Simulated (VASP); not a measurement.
CmC, 2 atoms in the cell. The structure is cubic, space group Fm-3m (No. 225). The conventional cell has a = 5.010 Å, b = 5.010 Å, c = 5.010 Å, α = 90.00°, β = 90.00°, γ = 90.00°. Within 3.3 Å of Cm (site symmetry m-3m) lie 6 C at 2.51 Å. Within 3.3 Å of C (site symmetry m-3m) lie 6 Cm at 2.51 Å. 

- Program: VASP 6.6.1
- Task: single point
- Functional: PBEsol
- Potentials or basis: VASP PAW PBE potentials, release 64 (Cm, C)
- Cutoff: 520 eV
- k mesh: 10 × 10 × 10
- Occupations: gaussian, width 0.05 eV
- Spin: collinear spin
- Starting moments: [6.63, 0.0] μB
- Dipole correction: no
- Further INCAR settings: ALGO = Normal; EDIFF = 1e-06; NBANDS = 22

Potentials or basis: VASP PAW PBE potentials, release 64 (Cm, C).

Run with:

```console
$ cat potpaw_PBE.64/Cm/POTCAR potpaw_PBE.64/C/POTCAR > POTCAR
$ mpirun -np 1 vasp_std > vasp.out
```

Hardware: 1 thread of Intel(R) Xeon(R) 6975P-C (Granite Rapids) (shared host).

Question: How long does it take, and how much memory?

Answer: It took 38 s on 1 thread of Intel(R) Xeon(R) 6975P-C (Granite Rapids), with other jobs on the host, peak memory 0.23 GiB. Counts: scf iterations 15, k points 47.
